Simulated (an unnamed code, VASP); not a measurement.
Mg23ZnO24 in VASP and in the unnamed code

```xyz
48
Lattice="-4.9617 2.8646 -4.9829 4.9617 -2.8646 -4.9829 -4.9617 -8.5939 4.9829" Properties=species:S:1:pos:R:3 pbc="T T T"
Zn   -4.9678   -6.6816   -4.9494
Mg   -4.9664   -6.6820   -0.0169
Mg   -1.6640   -6.6867    0.0142
Mg   -1.6538   -6.6749   -4.9687
Mg   -3.3084   -3.8187    0.0126
Mg   -3.3022   -3.8219   -4.9668
Mg    0.0033   -3.8160   -4.9697
Mg   -4.9623   -0.9580   -4.9696
Mg   -1.6554   -0.9541   -4.9693
Mg    3.3118   -3.8214   -4.9682
Mg   -3.3162    1.9064   -4.9694
Mg    1.6514   -0.9446   -4.9665
Mg   -3.3022   -7.6407   -2.4890
Mg   -3.3228   -7.6286    2.5047
Mg   -4.9656   -4.7636   -2.4815
Mg   -0.0006   -7.6523   -2.4845
Mg   -6.6159   -1.9076   -2.4794
Mg   -1.6533   -4.7754   -2.4762
Mg    1.6516   -4.7779   -2.4779
Mg   -3.3073   -1.9070   -2.4775
Mg   -0.0032   -1.9096   -2.4788
Mg    0.0007   -1.9080   -7.4607
Mg   -1.6435    0.9637   -2.4860
Mg   -1.6658    0.9531   -7.4639
O    -4.9657   -6.6818   -2.9288
O    -4.9629   -6.6830    1.9676
O    -6.6232   -3.8179   -2.9772
O    -1.6508   -6.6840   -2.9790
O     1.6513   -6.6871   -2.9761
O    -3.3072   -3.8182   -2.9758
O    -0.0006   -3.8190   -2.9763
O    -4.9615   -0.9536   -2.9762
O    -1.6543   -0.9504   -2.9749
O    -1.6561   -0.9553   -7.9602
O     1.6550   -0.9555   -7.9629
O     1.6486   -0.9479   -2.9753
O    -3.3084   -7.6386   -0.4978
O    -8.2638   -4.7764   -0.4843
O    -4.9653   -4.7653   -0.4907
O    -0.0017   -7.6276   -0.4883
O    -1.6506   -4.7702   -5.4694
O    -1.6554   -4.7770   -0.4841
O    -3.3080   -1.9134   -5.4667
O    -3.3054   -1.9074   -0.4843
O    -0.0026   -1.9135   -0.4866
O     0.0023   -1.9057   -5.4678
O     3.2971   -1.9124   -5.4722
O    -1.6641    0.9537   -5.4725
```

Alike in both runs: task single point; functional PBE; k mesh 2 × 2 × 2; occupations gaussian, width 0.05 eV; collinear spin.

|  | VASP | unnamed code |
| --- | --- | --- |
| version | VASP 6.6.1 | unnamed code |
| potentials or method | VASP PAW PBE potentials, release 64 (Zn, Mg, O) | scalar-relativistic, plane waves, PAW |
| plane-wave cutoff (eV) | 520 | 420 |
| valence electrons in the cell | 202 | 386 |

```csv
,VASP,unnamed code,unnamed code less VASP
gap on the k mesh at the Fermi level (eV),3.27,3.28,+0.018
rms of the force components (eV/Å),0.015,0.007,-0.0078
```

Atom by atom the forces differ by 0.011 eV/Å (rms over components). VASP's potentials hold 202 valence electrons a cell and the unnamed code's 386, so a difference there can come from the potentials and not from the codes. The unnamed code's warnings: stability check not made.

The k mesh is coarse, so the values compare programs but aren't converged.

Time and hardware:

|  | VASP | unnamed code |
| --- | --- | --- |
| wall time | not given | 299 s |
| run on | 1 MPI rank | 4 threads |
| processor | AMD EPYC 7R13 (Zen 3) | Arm Neoverse N1 |
| GPUs | 1 NVIDIA H100 GPU | none |
| launch command | `mpirun -np 1 vasp_std > vasp.out` | `dft run input.yaml --threads 4 --pin off --max-ram 10240MiB --backend cpu --events-out ev --progress --plain --runs-dir out` |

Each time is that of a single run on a host shared with other jobs, which can slow it. A time includes anything else that the run computed. The unnamed code was a development build.
